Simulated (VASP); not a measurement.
Write the native input for VASP 6.6.1 that does the following.

```
Task                   : single point
Functional             : PBE
Potentials or basis    : VASP PAW PBE potentials, release 64 (Ti_sv, Te, Mo_sv)
Cutoff                 : 500 eV
k mesh                 : 3 × 3 × 3
Occupations            : gaussian, width 0.2 eV
Spin                   : no spin polarisation
Dipole correction      : no
Further INCAR settings : ALGO = Normal; EDIFF = 1e-06; NBANDS = 51
```

The structure of Ti3Te3Mo2 lies in POSCAR:

```
Ti3Te3Mo2
1.0
    4.7754507406      0.0000000000      0.0000000000
    0.0000000000      4.7754507406      0.0000000000
    0.0000000000      0.0000000000      8.0324642468
Ti Te Mo
3 3 2
Direct
    0.5000000000      0.5000000000      0.0000000000
    0.5000000000      0.5000000000      0.6893199320
    0.5000000000      0.5000000000      0.3106800680
    0.0000000000      0.5000000000      0.5000000000
    0.5000000000      0.0000000000      0.5000000000
    0.0000000000      0.0000000000      0.0000000000
    0.0000000000      0.0000000000      0.3323395115
    0.0000000000      0.0000000000      0.6676604885
```

The cell was generated, and may not be a known phase.

One way to write it, as run:

INCAR

```
PREC = Accurate
ENCUT = 500
EDIFF = 1E-6
ISMEAR = 0
SIGMA = 0.2
LREAL = F
LASPH = T
NELM = 120
ALGO = Normal
ISIF = 2
LWAVE = F
LCHARG = F
GGA = PE
NBANDS = 51
GGA_COMPAT = F
```

KPOINTS

```
regular mesh
0
Gamma
  3 3 3
```

Potentials or basis: VASP PAW PBE potentials, release 64 (Ti_sv, Te, Mo_sv).

The run is started by

```bash
$ cat potpaw_PBE.64/Ti_sv/POTCAR potpaw_PBE.64/Te/POTCAR potpaw_PBE.64/Mo_sv/POTCAR > POTCAR
$ mpirun -np 1 vasp_std > vasp.out
```

Results of the run:

| Item | Value |
| --- | --- |
| Pressure | 0.1 GPa |
| Largest force | 0.022 eV/Å |
| Band gap on the k mesh | zero (bands 41 and 42 overlap by 0.44 eV) |

Caveat: the k points lie up to 0.44 Å⁻¹ apart; spin-orbit coupling is left out, which moves the levels of the heavy elements.

Wall time 92 s on 1 thread of Intel Xeon 8481C, on a shared host, peak memory 0.28 GiB.
